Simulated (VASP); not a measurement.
SrTiO3: relaxation of cell and atoms with PBE+U

The system is SrTiO3.

```
CELL_PARAMETERS angstrom
3.91270 0.00000 0.00000
0.00000 3.91270 0.00000
0.00000 0.00000 3.91270
ATOMIC_POSITIONS crystal
Sr 0.00000 0.00000 0.00000
Ti 0.50000 0.50000 0.50000
O 0.50000 0.00000 0.50000
O 0.50000 0.50000 0.00000
O 0.00000 0.50000 0.50000
```

| Item | Value |
| --- | --- |
| Program | VASP 6.6.1 |
| Task | relaxation of cell and atoms |
| Functional | PBE |
| Potentials or basis | VASP PAW PBE potentials, release 64 (Sr_sv, Ti_sv, O) |
| Cutoff | 600 eV |
| k mesh | 6 × 6 × 6 |
| Occupations | gaussian, width 0.02 eV |
| Spin | no spin polarisation |
| Hubbard terms | Ti d U = 4.0 eV |
| Dipole correction | no |
| Further INCAR settings | ALGO = Normal; EDIFF = 1e-07; IBRION = 2; EDIFFG = -0.005; NSW = 100; ISIF = 3 |

```
Relaxed volume                        : 12.49 Å³/atom
Relaxed cell                          : a = 3.967 Å, b = 3.967 Å, c = 3.967 Å, α = 90.00°, β = 90.00°, γ = 90.00°
Space group after relaxing (to 0.1 Å) : Pm-3m (No. 221)
Energy gained by relaxing             : 11.3 meV/atom
Ionic steps                           : 3
Pressure after relaxing               : 0.0 GPa
Band gap on the k mesh                : 2.27 eV (least direct gap 2.71 eV)
```

Step by step:
```csv
step,energy change (eV),largest force (eV/Å),pressure (GPa),volume (Å³)
1,0.0000,0.0000,7.46,59.90
2,-0.0109,0.0000,-5.82,64.87
3,-0.0567,0.0000,-0.03,62.44
```

Final structure:
```yaml
crystal:
  lattice:
    - [3.96726, 0.00000, 0.00000]
    - [0.00000, 3.96726, 0.00000]
    - [0.00000, 0.00000, 3.96726]
  atoms:
    - { symbol: Sr, position: [0.00000, 0.00000, 0.00000] }
    - { symbol: Ti, position: [0.50000, 0.50000, 0.50000] }
    - { symbol: O, position: [0.50000, 0.00000, 0.50000] }
    - { symbol: O, position: [0.50000, 0.50000, 0.00000] }
    - { symbol: O, position: [0.00000, 0.50000, 0.50000] }
```

Levels at points of the mesh, in eV from the valence-band top:
```
           k point  band 16  band 17  band 18  band 19  band 20  band 21  band 22  band 23  band 24
(0.00, 0.00, 0.00)    -1.11    -1.11    -0.44    -0.44    -0.44     2.27     2.27     2.27     4.01
(0.50, 0.00, 0.00)    -2.14    -2.14    -1.86    -0.80    -0.80     2.45     4.00     4.00     4.02
(0.50, 0.50, 0.00)    -2.60    -1.91    -1.54    -1.54    -0.09     4.01     4.01     4.47     4.87
(0.50, 0.50, 0.50)    -3.52    -3.52     0.00     0.00     0.00     4.65     4.65     4.65     6.70
```

Eigenvalues of the final occupation matrices:
```tsv
site	spin	trace	eigenvalues
site 2 d	1	0.79	0.10 0.10 0.10 0.24 0.24
site 2 d	2	0.79	0.10 0.10 0.10 0.24 0.24
```

Wall time 2.4 min on 1 thread of Intel Xeon 8259CL (shared host), peak memory 0.21 GiB.

A k mesh can miss the band edges.
